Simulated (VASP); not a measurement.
A run of VASP 6.6.1:

Contents of INCAR:

```
PREC     = Accurate       # precision mode
ENCUT    = 500            # plane-wave cutoff, eV
EDIFF    = 1E-6           # SCF threshold, eV
ISMEAR   = 0              # smearing method
SIGMA    = 0.2            # smearing width, eV
LREAL    = False          # projectors in reciprocal space
LASPH    = True           # aspherical terms in the spheres
NELM     = 200            # most SCF steps
ALGO     = Normal         # electronic algorithm
ISIF     = 2              # what is computed and relaxed
LWAVE    = False          # write WAVECAR
LCHARG   = True           # write CHGCAR
GGA      = PE             # functional
LELF     = True           # ELF
LVHAR    = True         
NBANDS   = 32             # bands
GGA_COMPAT= False        
LMAXMIX  = 6              # l up to which the mixer works
```

The input KPOINTS:

```
regular mesh
0
Gamma
  4 4 4
```

POSCAR

```
ErSc2Sb3
1.0
    4.3129414357      0.0000000000      0.0000000000
    0.0000000000      2.0912096372      8.1733780872
    0.0000000000     -2.0912096372      8.1733780872
Er Sc Sb
1 2 3
Direct
    0.0000000000      0.7491169257      0.7491169257
    0.0000000000      0.0813872215      0.0813872215
    0.5000000000      0.9217054732      0.9217054732
    0.5000000000      0.2482623157      0.2482623157
    0.0000000000      0.4163331360      0.4163331360
    0.5000000000      0.5829776680      0.5829776680
```

Potentials or basis: VASP PAW PBE potentials, release 64 (Er_3, Sc_sv, Sb), 4f in core.

Launch:

```sh
$ cat potpaw_PBE.64/Er_3/POTCAR potpaw_PBE.64/Sc_sv/POTCAR potpaw_PBE.64/Sb/POTCAR > POTCAR
$ mpirun -np 1 vasp_std > vasp.out
```

Hardware: 1 thread of Intel(R) Xeon(R) Platinum 8259CL CPU @ 2.50GHz (Skylake/Cascade Lake), with other jobs on the host.

Problem. How long does it take, and how much memory?

Solution. It took 3.9 min on 1 thread of Intel(R) Xeon(R) Platinum 8259CL CPU @ 2.50GHz (Skylake/Cascade Lake), on a shared host, peak memory 0.4 GiB. Counts: scf iterations 15, k points 21.
